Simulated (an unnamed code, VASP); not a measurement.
## Cu: VASP beside the unnamed code

INCAR

```
PREC     = Accurate       # precision mode
ENCUT    = 520            # plane-wave cutoff, eV
EDIFF    = 1E-7           # SCF threshold, eV
ISMEAR   = 0              # smearing method
SIGMA    = 0.15           # smearing width, eV
LREAL    = False          # projectors in reciprocal space
LASPH    = True           # aspherical terms in the spheres
NELM     = 80             # most SCF steps
ALGO     = Fast           # electronic algorithm
ISIF     = 2              # what is computed and relaxed
LWAVE    = False          # write WAVECAR
LCHARG   = False          # write CHGCAR
GGA      = CA             # functional
NBANDS   = 12             # bands
```

KPOINTS

```
regular mesh
0
Gamma
  24 24 24
```

File POSCAR:

```
Cu
1.0
   -1.4792955960      1.4792955960      1.3485258654
    1.4792955960     -1.4792955960      1.3485258654
    1.4792955960      1.4792955960     -1.3485258654
Cu
1
Direct
    0.0000000000      0.0000000000      0.0000000000
```

Input for the unnamed code:

```yaml
crystal:
  lattice:
    - [-1.479295596, 1.479295596, 1.3485258654]
    - [1.479295596, -1.479295596, 1.3485258654]
    - [1.479295596, 1.479295596, -1.3485258654]
  atoms:
    - { symbol: Cu, position: [0.0, 0.0, 0.0] }
basis:
  ecutwfc: 520.0
kpoints:
  mp_grid: { grid: [24, 24, 24] }
hamiltonian:
  xc: lda
  pseudopotentials: { kind: paw, paw: { folder: soft_1 } }
scf:
  occupations: { method: gaussian, width: 0.15 }
output:
  forces: true
  stress: true
  eigenvalues: true
```

Alike in both runs: task single point; functional LDA; k mesh 24 × 24 × 24; occupations gaussian, width 0.15 eV; no spin polarisation.

```csv
,VASP,unnamed code
version,VASP 6.6.1,unnamed code
potentials or method,"VASP PAW LDA potentials, release 64 (Cu)","scalar-relativistic, plane waves, PAW"
plane-wave cutoff (eV),520,520
valence electrons in the cell,11,19
```

The unnamed code gave:

| Quantity | Value |
| --- | --- |
| gap on the k mesh at the Fermi level (eV) | none |
| pressure (GPa) | -11.7 |
| traceless stress, the component that is largest in VASP (GPa) | 0.09 |

What did VASP give for the same quantities?

gap on the k mesh at the Fermi level (eV): none; pressure (GPa): -10.6; traceless stress, the component that is largest in VASP (GPa): 0.13.

The unnamed code warns that its potentials were made for another functional, while VASP's fit it. LDA's correlation is that of Perdew and Zunger in VASP and of Perdew and Wang (1992) in the unnamed code. A gap of «none» marks a metal or a gap that the smearing closes. VASP's potentials hold 11 valence electrons a cell and the unnamed code's 19, so a difference there can come from the potentials and not from the codes.

How long it took:

|  | VASP | unnamed code |
| --- | --- | --- |
| wall time | not given | 4.3 s |
| run on | 1 core | 1 thread |
| processor | Intel Xeon 6975P-C (Granite Rapids) | AMD EPYC 9R45 (Zen 5) |
| launch command | `mpirun -np 1 vasp_std > vasp.out` | `dft run input.yaml --threads 1 --pin off --max-ram 2048MiB --backend cpu --events-out ev --progress --plain --runs-dir out` |

Each time is that of a single run on a shared host, so it is rough. A time includes anything else that the run computed. The unnamed code was a development build.
